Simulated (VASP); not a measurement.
# KCl (Pm-3m) in VASP: G0W0 quasiparticle levels with LDA

Aim: the G0W0 quasiparticle levels of KCl with LDA.

All numbers are computed with VASP 6.6.1; they aren't measurements. Logs are shortened: lines on timing, memory, paths and dates and some standing lists are left out, and cuts for length are marked.

## 1. The cell of the first run

It takes space group Pm-3m (No. 221, cubic). Conventional cell: a = 3.771 Å, b = 3.771 Å, c = 3.771 Å, α = 90.00°, β = 90.00°, γ = 90.00°. K (site symmetry m-3m) has 8 Cl at 3.27 Å and 6 K at 3.77 Å within 4.3 Å. Within 4.3 Å of Cl (site symmetry m-3m) lie 8 K at 3.27 Å and 6 Cl at 3.77 Å.

## 2. G0W0 quasiparticle levels, LDA

POSCAR reads:

```
KCl
1.0
    3.7708086025      0.0000000000      0.0000000000
    0.0000000000      3.7708086025      0.0000000000
    0.0000000000      0.0000000000      3.7708086025
K Cl
1 1
Direct
    0.0000000000      0.0000000000      0.0000000000
    0.5000000000      0.5000000000      0.5000000000
```

INCAR.step1 reads:

```
SYSTEM = KCl
  ALGO = Normal
  EDIFF = 1E-8
  ENCUT = 500
  GGA = CA
  ISMEAR = 0
  LASPH = .True.
  LCHARG = .False.
  LREAL = .False.
  LWAVE = .True.
  NELM = 60
  PREC = Accurate
  SIGMA = 0.01
```

INCAR.step2 reads:

```
SYSTEM = KCl
  ALGO = Exact
  EDIFF = 1E-8
  ENCUT = 500
  GGA = CA
  ISMEAR = 0
  ISTART = 1
  LASPH = .True.
  LCHARG = .False.
  LOPTICS = .True.
  LREAL = .False.
  LWAVE = .True.
  NBANDS = 209
  NELM = 1
  PREC = Accurate
  SIGMA = 0.01
```

INCAR.step3 reads:

```
SYSTEM = KCl
  ALGO = EVGW0
  EDIFF = 1E-8
  ENCUT = 500
  ENCUTGW = 140.0
  GGA = CA
  ISMEAR = 0
  ISTART = 1
  LASPH = .True.
  LCHARG = .False.
  LREAL = .False.
  LWAVE = .False.
  NBANDS = 209
  NBANDSGW = 16
  NELMGW = 1
  NOMEGA = 96
  OMEGAMAX = 20
  PREC = Accurate
  PRECFOCK = Fast
  SIGMA = 0.01
```

KPOINTS reads:

```
k-points
0
Gamma
  4 4 4
  0 0 0
```

Potentials or basis: VASP PAW LDA potentials, release 64 (K_sv_GW, Cl_GW).

On the command line:

```
$ cat potpaw_LDA.64/K_sv_GW/POTCAR potpaw_LDA.64/Cl_GW/POTCAR > POTCAR
$ cp INCAR.step1 INCAR
$ mpirun -np 1 vasp_std > vasp.out
$ cp INCAR.step2 INCAR
$ mpirun -np 1 vasp_std > vasp.out
$ cp INCAR.step3 INCAR
$ mpirun -np 1 vasp_std > vasp.out
```

OUTCAR:

```text
SYSTEM = KCl
   EDIFF = 1E-8
   ENCUT = 500
   ENCUTGW = 140.0
   GGA = CA
   ISMEAR = 0
   ISTART = 1
   LASPH = .True.
   LREAL = .False.
   NELMGW = 1
   PREC = Accurate
   PRECFOCK = Fast

 ion  position               nearest neighbor table
   1  0.000  0.000  0.000-
   2  0.500  0.500  0.500-

  LATTYP: Found a simple cubic cell.
 ALAT       =     3.7708086025

  Lattice vectors:

 A1 = (   3.7708086025,   0.0000000000,   0.0000000000)
 A2 = (   0.0000000000,   3.7708086025,   0.0000000000)
 A3 = (   0.0000000000,   0.0000000000,   3.7708086025)

Analysis of symmetry for initial positions (statically):
=====================================================================
 Subroutine PRICEL returns:
 Original cell was already a primitive cell.

 Routine SETGRP: Setting up the symmetry group for a
 simple cubic supercell.

 Subroutine GETGRP returns: Found 48 space group operations
 (whereof 48 operations were pure point group operations)
 out of a pool of 48 trial point group operations.

The static configuration has the point symmetry O_h .

Analysis of symmetry for dynamics (positions and initial velocities):
=====================================================================
 Subroutine PRICEL returns:
 Original cell was already a primitive cell.

 Routine SETGRP: Setting up the symmetry group for a
 simple cubic supercell.

 Subroutine GETGRP returns: Found 48 space group operations
 (whereof 48 operations were pure point group operations)
 out of a pool of 48 trial point group operations.

The dynamic configuration has the point symmetry O_h .

 Subroutine INISYM returns: Found 48 space group operations
 (whereof 48 operations are pure point group operations),
 and found     1 'primitive' translations

----------------------------------------------------------------------------------------

                                     Primitive cell

  volume of cell :      53.6171

  direct lattice vectors                    reciprocal lattice vectors
     3.770808602  0.000000000  0.000000000     0.265195109  0.000000000  0.000000000
     0.000000000  3.770808602  0.000000000     0.000000000  0.265195109  0.000000000
     0.000000000  0.000000000  3.770808602     0.000000000  0.000000000  0.265195109

  length of vectors
     3.770808602  3.770808602  3.770808602     0.265195109  0.265195109  0.265195109

  position of ions in fractional coordinates (direct lattice)
     0.000000000  0.000000000  0.000000000
     0.500000000  0.500000000  0.500000000

  ion indices of the primitive-cell ions
   primitive index   ion index
                 1           1
                 2           2

----------------------------------------------------------------------------------------

 KPOINTS: k-points

Automatic generation of k-mesh.
 Grid dimensions read from file:
 generate k-points for:    4    4    4

 Generating k-lattice:

  Cartesian coordinates                     Fractional coordinates (reciprocal lattice)
     0.066298777  0.000000000  0.000000000     0.250000000  0.000000000  0.000000000
     0.000000000  0.066298777  0.000000000     0.000000000  0.250000000  0.000000000
     0.000000000  0.000000000  0.066298777     0.000000000  0.000000000  0.250000000

  Length of vectors
     0.066298777  0.066298777  0.066298777

  Shift w.r.t. Gamma in fractional coordinates (k-lattice)
     0.000000000  0.000000000  0.000000000

 Subroutine IBZKPT returns following result:
 ===========================================

 Found     10 irreducible k-points:

 Following reciprocal coordinates:
            Coordinates               Weight
  0.000000  0.000000  0.000000      1.000000
  0.250000  0.000000  0.000000      6.000000
  0.500000  0.000000  0.000000      3.000000
  0.250000  0.250000  0.000000     12.000000
  0.500000  0.250000  0.000000     12.000000
  0.500000  0.500000  0.000000      3.000000
  0.250000  0.250000  0.250000      8.000000
  0.500000  0.250000  0.250000     12.000000
  0.500000  0.500000  0.250000      6.000000
  0.500000  0.500000  0.500000      1.000000
   k-points           NKPTS =     10   k-points in BZ     NKDIM =     64   number of bands    NBANDS=    209
   number of dos      NEDOS =    301   number of ions     NIONS =      2
   total plane-waves  NPLWV =  21952
   dimension x,y,z NGX =    28 NGY =   28 NGZ =   28
   dimension x,y,z NGXF=    56 NGYF=   56 NGZF=   56
   ions per type =               1   1
   NGX,Y,Z   is equivalent  to a cutoff of  12.34, 12.34, 12.34 a.u.
   NGXF,Y,Z  is equivalent  to a cutoff of  24.69, 24.69, 24.69 a.u.
 SYSTEM =  KCl
   PREC   = accura    normal or accurate (medium, high low for compatibility)
   ISTART =      1    job   : 0-new  1-cont  2-samecut
   ICHARG =      0    charge: 1-file 2-atom 10-const
   ISPIN  =      1    spin polarized calculation?
   LNONCOLLINEAR =      F non collinear calculations
   LSORBIT =      F    spin-orbit coupling
   LASPH  =      T    aspherical Exc in radial PAW
   ENCUT  =  500.0 eV  36.75 Ry    6.06 a.u.   6.88  6.88  6.88*2*pi/ulx,y,z
   NELM   =     60;   NELMIN=  2; NELMDL=  0     # of ELM steps
   EDIFF  = 0.1E-07   stopping-criterion for ELM
   LREAL  =      F    real-space projection
   EDIFFG = 0.1E-06   stopping-criterion for IOM
   NSW    =      0    number of steps for IOM
   IBRION =     -1    ionic relax: 0-MD 1-quasi-New 2-CG
   NFREE  =      0    steps in history (QN), initial steepest desc. (CG)
   ISIF   =      0    stress and relaxation
   ISYM   =      3    0-nonsym 1-usesym 2-fastsym
   POTIM  = 0.5000    time-step for ionic-motion
   TEBEG  =    0.0;   TEEND  =   0.0 temperature during run
   PSTRESS=    0.0 pullay stress
   NELECT =      16.0000    total number of electrons
   NUPDOWN=      -1.0000    fix difference up-down
   EMIN   =  10.00;   EMAX   =-10.00  energy-range for DOS
   EFERMI =   0.00;   METHOD = LEGACY
   ISMEAR =     0;   SIGMA  =   0.01  broadening in eV -4-tet -1-fermi 0-gaus
   EFERMI_NEDOS =   21; number of points for ismear=-14 and -15
   IALGO  =     38    algorithm
   IMIX   =      4    mixing-type and parameters
     AMIX     =   0.40;   BMIX     =  1.00
     AMIX_MAG =   1.60;   BMIX_MAG =  1.00
  volume/ion in A,a.u.               =      26.81       180.91
  Fermi-wavevector in a.u.,A,eV,Ry     =   1.093991  2.067343 16.283668  1.196816
  Thomas-Fermi vector in A             =   2.230287
   LORBIT       =      0    0 simple, 1 ext, 2 COOP (PROOUT), +10 PAW based schemes
   GGA     = CA    functional components
   LHFCALC =     T    Hartree Fock is set to
   PRECFOCK=fast      Normal, Fast or Accurate (Low or Medium for compatibility)
   ENCUT4O =  -1.0   cutoff for four orbital integrals eV
   NKREDX  =     1    reduce k-point grid by
   NKREDY  =     1    reduce k-point grid by
   NKREDZ  =     1    reduce k-point grid by
   AEXX    =    1.0000 exact exchange contribution
   HFSCREEN=    0.0000 screening length (either q_TF or 0.3 A-1)
   HFSCREENC=   0.0000 screening length for correlation (either q_TF or 0.3 A-1)
   ENCUTFOCK=  -1.0 apply spherical cutoff to Coloumb kernel
   IVDW    =     0    specifies the selected vdW correction
   LEPSILON=     F    determine dielectric tensor
   LRPA    =     F    only Hartree local field effects (RPA)
   LRPAFORCE           =     F    calculate RPA forces
   ENCUTGW             = 140.0    cutoff for response function in eV
   ENCUTGWSOFT         = 112.0    soft cutoff for Coulomb kernel in GW response function in eV
   ENCUTLF             =  -1.0    cutoff for local field effects
   NELMGW              =     1    number of iterations in solving QP/BSE equation
   NELMHF              =     1    number of iterations in the inner HF iteration
   NKREDLFX            =     1    NKREDLFY  =   1   NKREDLFZ  =   1
 non-spin polarized calculation
 Gauss-broadening in eV      SIGMA  =   0.01
  energy-cutoff  :      500.00
  volume of cell :       53.62
 maximum number of plane-waves:      1406
 NGX is ok and might be reduce to    28
   NGX = 13   NGY = 13   NGZ = 13
 maximum number of plane-waves:       211

 QP shifts <psi_nk| G(iteration)W_0 |psi_nk>: iteration 1
 for sc-GW calculations column KS-energies equals QP-energies in previous step
 and V_xc(KS)=  KS-energies - (<T + V_ion + V_H > + <T+V_H+V_ion>^1  + <V_x>^1)

 k-point   1 :       0.0000    0.0000    0.0000
  band No.  KS-energies  QP-energies   sigma(KS)   V_xc(KS)     V^pw_x(r,r')   Z            occupation Imag(sigma)

      1     -27.0207     -28.7632     -21.1326     -18.1843     -30.6133       0.5910       2.0000       0.4495
      2     -12.0205     -13.3739     -16.9075     -14.9449     -24.1716       0.6896       2.0000       1.1230
      3     -10.6282     -13.5333     -21.4594     -17.8380     -24.6353       0.8022       2.0000       0.0629
      4     -10.6282     -13.5333     -21.4594     -17.8380     -24.6353       0.8022       2.0000       0.0629
      5     -10.6282     -13.5333     -21.4594     -17.8380     -24.6353       0.8022       2.0000       0.0629
      6       0.3458      -1.3668     -16.5134     -14.3481     -18.5674       0.7909       2.0000       0.0370
[... 8 lines left out ...]
     15      14.0364      16.3031      -9.2537     -12.1215      -5.1313       0.7904       0.0000      -0.0909
     16      14.0364      16.3031      -9.2537     -12.1215      -5.1313       0.7904       0.0000      -0.0909

 k-point   2 :       0.2500    0.0000    0.0000
  band No.  KS-energies  QP-energies   sigma(KS)   V_xc(KS)     V^pw_x(r,r')   Z            occupation Imag(sigma)

      1     -27.0075     -28.7479     -21.1481     -18.2014     -30.6284       0.5906       2.0000       0.4421
      2     -12.1166     -13.6318     -17.2644     -15.0738     -24.0886       0.6917       2.0000       0.9950
      3     -10.6080     -13.5187     -21.4936     -17.8733     -24.6631       0.8040       2.0000       0.0595
      4     -10.6080     -13.5187     -21.4936     -17.8733     -24.6631       0.8040       2.0000       0.0595
      5     -10.5557     -13.2448     -21.0430     -17.6468     -24.6307       0.7918       2.0000       0.1642
      6      -0.6699      -2.4084     -15.2873     -13.0560     -17.3914       0.7791       2.0000       0.0433
[... 8 lines left out ...]
     15      12.1687      13.9452      -7.8813     -10.0468      -4.0567       0.8203       0.0000      -0.0705
     16      14.0398      15.7085      -8.5592     -10.6531      -4.3515       0.7969       0.0000      -0.1098

 k-point   3 :       0.5000    0.0000    0.0000
  band No.  KS-energies  QP-energies   sigma(KS)   V_xc(KS)     V^pw_x(r,r')   Z            occupation Imag(sigma)

      1     -26.9943     -28.7333     -21.1643     -18.2189     -30.6439       0.5904       2.0000       0.4344
      2     -12.2173     -13.8410     -17.5289     -15.1505     -23.9908       0.6827       2.0000       0.8729
      3     -10.5877     -13.5036     -21.5287     -17.9092     -24.6912       0.8056       2.0000       0.0558
      4     -10.5877     -13.5036     -21.5287     -17.9092     -24.6912       0.8056       2.0000       0.0558
      5     -10.4684     -12.9722     -20.7435     -17.5373     -24.6698       0.7809       2.0000       0.2441
      6      -1.4333      -3.2423     -14.7090     -12.3776     -16.9647       0.7759       2.0000       0.0540
[... 114 lines left out ...]
      1     -26.9587     -28.7143     -21.2157     -18.2625     -30.6830       0.5945       2.0000       0.4390
      2     -11.6260     -13.1108     -17.3262     -15.3286     -24.4341       0.7433       2.0000       1.0939
      3     -10.8767     -13.7797     -21.0948     -17.4603     -24.2868       0.7987       2.0000       0.0700
      4     -10.8767     -13.7797     -21.0948     -17.4603     -24.2868       0.7987       2.0000       0.0700
      5     -10.7012     -13.6133     -21.3642     -17.7390     -24.5303       0.8033       2.0000       0.0569
      6      -0.8433      -2.6412     -15.5282     -13.2185     -17.7621       0.7784       2.0000       0.0469
[... 8 lines left out ...]
     15      12.7621      16.0958     -10.5235     -14.6465      -6.4465       0.8085       0.0000      -0.1036
     16      12.9621      15.8928      -9.9629     -13.5979      -5.8709       0.8062       0.0000      -0.1020

 k-point  10 :       0.5000    0.5000    0.5000
  band No.  KS-energies  QP-energies   sigma(KS)   V_xc(KS)     V^pw_x(r,r')   Z            occupation Imag(sigma)

      1     -26.9473     -28.7126     -21.2331     -18.2765     -30.6958       0.5971       2.0000       0.4392
      2     -11.5400     -13.1443     -17.4273     -15.4190     -24.4982       0.7988       2.0000       1.1046
      3     -10.8402     -13.7480     -21.1682     -17.5362     -24.3413       0.8006       2.0000       0.0591
      4     -10.8402     -13.7480     -21.1682     -17.5362     -24.3413       0.8006       2.0000       0.0591
      5     -10.8402     -13.7480     -21.1682     -17.5362     -24.3413       0.8006       2.0000       0.0591
      6      -0.9362      -2.7255     -15.2873     -12.9836     -17.5194       0.7767       2.0000       0.0480
[... 8 lines left out ...]
     15      12.8205      16.1804     -10.5844     -14.7406      -6.4967       0.8084       0.0000      -0.1061
     16      12.8205      16.1804     -10.5844     -14.7406      -6.4967       0.8084       0.0000      -0.1061
```

Wall time 5.1 min (1 thread of Intel Xeon 6975P-C (Granite Rapids), shared host); peak memory 0.68 GiB.

What came out:

```
Quasiparticle gap                                   : 7.49 eV
Least direct quasiparticle gap                      : 7.73 eV
Band gap of the starting levels on the mesh         : 4.60 eV
Least direct gap of the starting levels on the mesh : 4.82 eV
```

Caveat: the k points lie up to 0.42 Å⁻¹ apart; bands, screening cutoff and mesh are small and nothing is extrapolated, so the quasiparticle values aren't converged.
